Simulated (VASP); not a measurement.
# SbC30 (a cell with a defect) in VASP: notebook, part 2 of 3

VASP 6.6.1.

### Step 3. Electric field gradients, PBE, collinear spin

Contents of INCAR:

```
SYSTEM = SbC30
PREC = Accurate
ENCUT = 520
EDIFF = 1E-8
ISMEAR = -1
SIGMA = 0.01
LREAL = .FALSE.
LASPH = .TRUE.
NELM = 200
ALGO = Normal
ISIF = 2
LWAVE = .FALSE.
LCHARG = .FALSE.
ISPIN = 2
MAGMOM = 0 0 0.01 0.01 0.01 0.01 0.01 0.07 0.01 0.01 0.07 0.01 0 0.01 0.07 0 0.01 0.07 0.01 0.01 0.07 0.07 0.01 0.01 0.01 0.01 0 0 0.01 0.01 0.01
LORBIT = 11
NUPDOWN = 1.0
GGA = PE
LEFG = .TRUE.
NBANDS = 88
GGA_COMPAT = .FALSE.
```

Contents of KPOINTS:

```
Automatic mesh
0
Gamma
  1 1 1
  0.25 0.25 0.25
```

Contents of POSCAR:

```
SbC30
1.0
   -3.5716218665      3.5716218665      3.5716218665
    3.5716218665     -3.5716218665      3.5716218665
    3.5716218665      3.5716218665     -3.5716218665
C Sb
30 1
Direct
    0.0043317804      0.0041811279      0.0043317804
    0.0043317804      0.2543317804      0.7541811279
   -0.0002289869      0.5020080790      0.5071709930
   -0.0002289869      0.7571709930      0.2520080790
    0.2552950337      0.0054007385      0.7554007385
    0.2520080790      0.2497710131      0.5071709930
    0.2520080790      0.7571709930     -0.0002289869
    0.4990397094      0.0261553861      0.4990397094
    0.5071709930      0.2497710131      0.2520080790
    0.5071709930      0.5020080790     -0.0002289869
    0.4990397094      0.7490397094      0.7761553861
    0.7554007385      0.0054007385      0.2552950337
    0.7541811279      0.2543317804      0.0043317804
    0.7554007385      0.5052950337      0.7554007385
    0.7761553861      0.7490397094      0.4990397094
    0.0038746463      0.0037259575      0.7537259575
    0.0026560948      0.2526560948      0.5027655936
   -0.0181052011      0.5090276826      0.2590276826
    0.0026560948      0.7527655936      0.0026560948
    0.2509053371      0.0082960517      0.5060661989
    0.2590276826      0.2318947989      0.2590276826
    0.2590276826      0.5090276826     -0.0181052011
    0.2509053371      0.7560661989      0.7582960517
    0.5060661989      0.0082960517      0.2509053371
    0.5027655936      0.2526560948      0.0026560948
    0.5060661989      0.5009053371      0.7582960517
    0.7537259575      0.0037259575      0.0038746463
    0.7537259575      0.2538746463      0.7537259575
    0.7582960517      0.5009053371      0.5060661989
    0.7582960517      0.7560661989      0.2509053371
    0.3790341413      0.6290341413      0.3790341413
```

Potentials or basis: VASP PAW PBE potentials, release 64 (C, Sb).

On the command line:

```console
> cat potpaw_PBE.64/C/POTCAR potpaw_PBE.64/Sb/POTCAR > POTCAR
> mpirun -np 1 vasp_std > vasp.out
```

OUTCAR:

```text
SYSTEM = SbC30
   PREC = Accurate
   ENCUT = 520
   EDIFF = 1E-8
   ISMEAR = -1
   LREAL = .FALSE.
   LASPH = .TRUE.
   NELM = 200
   ISIF = 2
   ISPIN = 2
   LORBIT = 11
   NUPDOWN = 1.0
   GGA = PE

 ion  position               nearest neighbor table
   1  0.004  0.004  0.004-  21 1.53  16 1.55  27 1.55  19 1.55
   2  0.004  0.254  0.754-  22 1.53  16 1.55  28 1.55  17 1.55
   3  1.000  0.502  0.507-  29 1.49  18 1.52  17 1.54  23 1.56  31 2.68
   4  1.000  0.757  0.252-  30 1.49  18 1.52  19 1.54  20 1.56  31 2.68
   5  0.255  0.005  0.755-  25 1.53  23 1.54  20 1.54  16 1.55
   6  0.252  0.250  0.507-  20 1.49  21 1.52  17 1.54  26 1.56  31 2.68
   7  0.252  0.757  1.000-  23 1.49  22 1.52  19 1.54  24 1.56  31 2.68
   8  0.499  0.026  0.499-  20 1.52  24 1.52  28 1.53  31 2.08
   9  0.507  0.250  0.252-  24 1.49  21 1.52  25 1.54  29 1.56  31 2.68
  10  0.507  0.502  1.000-  26 1.49  22 1.52  25 1.54  30 1.56  31 2.68
  11  0.499  0.749  0.776-  23 1.52  26 1.52  27 1.53  31 2.08
  12  0.755  0.005  0.255-  17 1.53  24 1.54  30 1.54  27 1.55
  13  0.754  0.254  0.004-  18 1.53  27 1.55  28 1.55  25 1.55
  14  0.755  0.505  0.755-  19 1.53  26 1.54  29 1.54  28 1.55
  15  0.776  0.749  0.499-  29 1.52  30 1.52  16 1.53  31 2.08
  16  0.004  0.004  0.754-  15 1.53   2 1.55   1 1.55   5 1.55
  17  0.003  0.253  0.503-  12 1.53   6 1.54   3 1.54   2 1.55
  18  0.982  0.509  0.259-   3 1.52   4 1.52  13 1.53  31 2.08
  19  0.003  0.753  0.003-  14 1.53   7 1.54   4 1.54   1 1.55
  20  0.251  0.008  0.506-   6 1.49   8 1.52   5 1.54   4 1.56  31 2.68
  21  0.259  0.232  0.259-   6 1.52   9 1.52   1 1.53  31 2.08
  22  0.259  0.509  0.982-   7 1.52  10 1.52   2 1.53  31 2.08
  23  0.251  0.756  0.758-   7 1.49  11 1.52   5 1.54   3 1.56  31 2.68
[... 517 lines left out ...]
   4       3.618     0.802    -4.420       0.637
   5      -1.470    -0.001     1.471       0.999
   6       3.618     0.802    -4.420       0.637
[... 23 lines left out ...]
  30       3.619     0.799    -4.418       0.638
  31     -36.912   -36.912    73.824       0.000
----------------------------------------------------------------------

           NMR quadrupolar parameters

 Cq : quadrupolar parameter    Cq=e*Q*V_zz/h
 eta: asymmetry parameters     (V_yy - V_xx)/ V_zz
 Q  : nuclear electric quadrupole moment in mb (millibarn)
----------------------------------------------------------------------
 ion       Cq(MHz)       eta       Q (mb)
----------------------------------------------------------------------
   1       0.005       0.487       1.000
   2       0.005       0.487       1.000
   3      -0.011       0.637       1.000
   4      -0.011       0.637       1.000
   5       0.004       0.999       1.000
   6      -0.011       0.637       1.000
[... 23 lines left out ...]
  30      -0.011       0.638       1.000
  31       0.179       0.000       1.000
----------------------------------------------------------------------

 total charge

# of ion       s       p       d       tot
------------------------------------------
    1        0.822   1.743   0.000   2.565
    2        0.822   1.743   0.000   2.565
    3        0.832   1.785   0.000   2.617
    4        0.832   1.785   0.000   2.617
    5        0.826   1.766   0.000   2.592
    6        0.832   1.785   0.000   2.617
[... 23 lines left out ...]
   30        0.832   1.785   0.000   2.617
   31        1.055   1.465   0.284   2.803
--------------------------------------------------
tot         25.926  54.687   0.284  80.897

 magnetization (x)

# of ion       s       p       d       tot
------------------------------------------
    1       -0.000   0.002   0.000   0.002
    2       -0.000   0.002   0.000   0.002
    3        0.000   0.010   0.000   0.010
    4        0.000   0.010   0.000   0.010
    5        0.001   0.013   0.000   0.013
    6        0.000   0.010   0.000   0.010
[... 23 lines left out ...]
   30        0.000   0.010   0.000   0.010
   31       -0.007  -0.012   0.049   0.030
--------------------------------------------------
tot          0.031   0.626   0.049   0.706
```

OSZICAR:

```text
N       E                     dE             d eps       ncg     rms          rms(c)
DAV:   1     0.438693818275E+03    0.43869E+03   -0.64116E+04   352   0.138E+03
DAV:   2    -0.240565110036E+03   -0.67926E+03   -0.64548E+03   448   0.275E+02
DAV:   3    -0.276379837064E+03   -0.35815E+02   -0.35374E+02   432   0.614E+01
DAV:   4    -0.277089981568E+03   -0.71014E+00   -0.70751E+00   448   0.906E+00
DAV:   5    -0.277107361194E+03   -0.17380E-01   -0.17374E-01   424   0.142E+00    0.243E+01
DAV:   6    -0.267434597325E+03    0.96728E+01   -0.94599E+00   424   0.937E+00    0.142E+01
DAV:   7    -0.264828155495E+03    0.26064E+01   -0.65557E+00   424   0.814E+00    0.420E+00
DAV:   8    -0.264828629195E+03   -0.47370E-03   -0.40526E-01   408   0.217E+00    0.206E+00
DAV:   9    -0.264838736584E+03   -0.10107E-01   -0.37823E-02   408   0.830E-01    0.988E-01
DAV:  10    -0.264842138108E+03   -0.34015E-02   -0.69285E-03   384   0.386E-01    0.323E-01
DAV:  11    -0.264842184439E+03   -0.46331E-04   -0.74699E-04   432   0.108E-01    0.758E-02
DAV:  12    -0.264842239182E+03   -0.54742E-04   -0.22966E-04   432   0.583E-02    0.331E-02
DAV:  13    -0.264842271722E+03   -0.32541E-04   -0.50746E-05   416   0.283E-02    0.161E-02
DAV:  14    -0.264842281301E+03   -0.95785E-05   -0.92616E-06   384   0.121E-02    0.884E-03
DAV:  15    -0.264842283742E+03   -0.24410E-05   -0.21318E-06   408   0.621E-03    0.421E-03
DAV:  16    -0.264842284077E+03   -0.33540E-06   -0.48377E-07   392   0.289E-03    0.156E-03
DAV:  17    -0.264842284136E+03   -0.59084E-07   -0.75445E-08   400   0.118E-03    0.383E-04
DAV:  18    -0.264842284146E+03   -0.91368E-08   -0.29427E-09   216   0.220E-04
   1 F= -.26484228E+03 E0= -.26483535E+03  d E =-.138629E-01  mag=     1.0000
```

stdout:

```text
POSCAR found type information on POSCAR C Sb
 POSCAR found :  2 types and      31 ions
 scaLAPACK will be used
 -----------------------------------------------------------------------------
|                                                                             |
[... 17 lines left out ...]
     0.0000266    -0.0532007    -0.0532007    -0.2347011    -1.1947229    -0.4065142
     0.0000367    -0.0532007    -0.0532007    -0.2347011    -1.1947229    -0.4065142
     0.0000505    -0.0532007    -0.0532007    -0.2347011    -1.1947229    -0.4065142
     0.0000695    -0.0532007    -0.0532007    -0.2347011    -1.1947229    -0.4065142
[... 106 lines left out ...]
     0.0000266    -0.2333413    -1.9695609    -0.2854063    -0.2333413     0.4943382
     0.0000367    -0.2333413    -1.9695608    -0.2854063    -0.2333413     0.4943382
     0.0000505    -0.2333412    -1.9695606    -0.2854063    -0.2333412     0.4943382
     0.0000695    -0.23
```

It took 3.3 min on 1 thread of Intel Xeon 8259CL, shared host; peak memory 0.4 GiB.

Results:

- Free energy: -264.8423 eV
- Pressure: 26.5 GPa
- Largest force: 0.125 eV/Å
- Net moment: 1.00 μB per cell
- Site moments: C +0.00, +0.01, +0.08 (each value once); Sb +0.03 μB
- Largest electric field gradient by atom: C +2.2, -4.4, +1.5, -21.2, -1.5 (each value once); Sb +73.8 V/Å²
- Valence electrons inside the program's atomic spheres: C 2.56, 2.62, 2.59 (each value once); Sb 2.80

Forces on the atoms (eV/Å):
```
C    0.012 -0.003  0.012
C    0.012  0.012 -0.003
C   -0.011  0.013  0.027
C   -0.011  0.027  0.013
C   -0.004 -0.002 -0.002
C    0.013 -0.011  0.027
C    0.013  0.027 -0.011
C    0.087 -0.022  0.087
C    0.027 -0.011  0.013
C    0.027  0.013 -0.011
C    0.087  0.087 -0.022
C   -0.002 -0.002 -0.004
C   -0.003  0.012  0.012
C   -0.002 -0.004 -0.002
C   -0.022  0.087  0.087
C    0.003 -0.012 -0.012
C    0.003  0.003  0.006
C    0.020 -0.085 -0.085
C    0.003  0.006  0.003
C   -0.027  0.009 -0.014
C   -0.085  0.020 -0.085
C   -0.085 -0.085  0.020
C   -0.027 -0.014  0.009
C   -0.014  0.009 -0.027
C    0.006  0.003  0.003
C   -0.014 -0.027  0.009
C   -0.012 -0.012  0.003
C   -0.012  0.003 -0.012
C    0.009 -0.027 -0.014
C    0.009 -0.014 -0.027
Sb  -0.002 -0.002 -0.002
```

Stress tensor (GPa, compression positive):
```
 26.48 -13.12 -13.12
-13.12  26.48 -13.12
-13.12 -13.12  26.48
```

Electric field gradients, principal values (V/Å²):
```
 atom    least   middle  greatest (by size)
  1 C   -0.558   -1.617               2.175
  2 C   -0.558   -1.617               2.175
  3 C    0.802    3.618              -4.420
  4 C    0.802    3.618              -4.420
  5 C   -0.001   -1.470               1.471
  6 C    0.802    3.618              -4.420
  7 C    0.802    3.618              -4.420
  8 C   10.385   10.798             -21.183
  9 C    0.802    3.618              -4.420
 10 C    0.802    3.618              -4.420
 11 C   10.385   10.798             -21.183
 12 C   -0.001   -1.470               1.471
 13 C   -0.558   -1.617               2.175
 14 C   -0.001   -1.470               1.471
 15 C   10.385   10.798             -21.183
 16 C   -0.557   -1.617               2.175
 17 C    0.005    1.465              -1.470
 18 C   10.382   10.798             -21.180
 19 C    0.005    1.465              -1.470
 20 C    0.799    3.619              -4.418
 21 C   10.382   10.798             -21.180
 22 C   10.382   10.798             -21.180
 23 C    0.799    3.619              -4.418
 24 C    0.799    3.619              -4.418
 25 C    0.005    1.465              -1.470
 26 C    0.799    3.619              -4.418
 27 C   -0.557   -1.617               2.175
 28 C   -0.557   -1.617               2.175
 29 C    0.799    3.619              -4.418
 30 C    0.799    3.619              -4.418
31 Sb  -36.912  -36.912              73.824
```

Caveat: the k points lie up to 1.24 Å⁻¹ apart, too coarse for converged energies, forces and pressures; without QUAD_EFG the Cq values of the log hold for a quadrupole moment of 1 mb, not for the nuclei; the total moment is fixed, so each spin has its own Fermi level and the state may be an excited one.

(Part 2 of 3 ends here.)
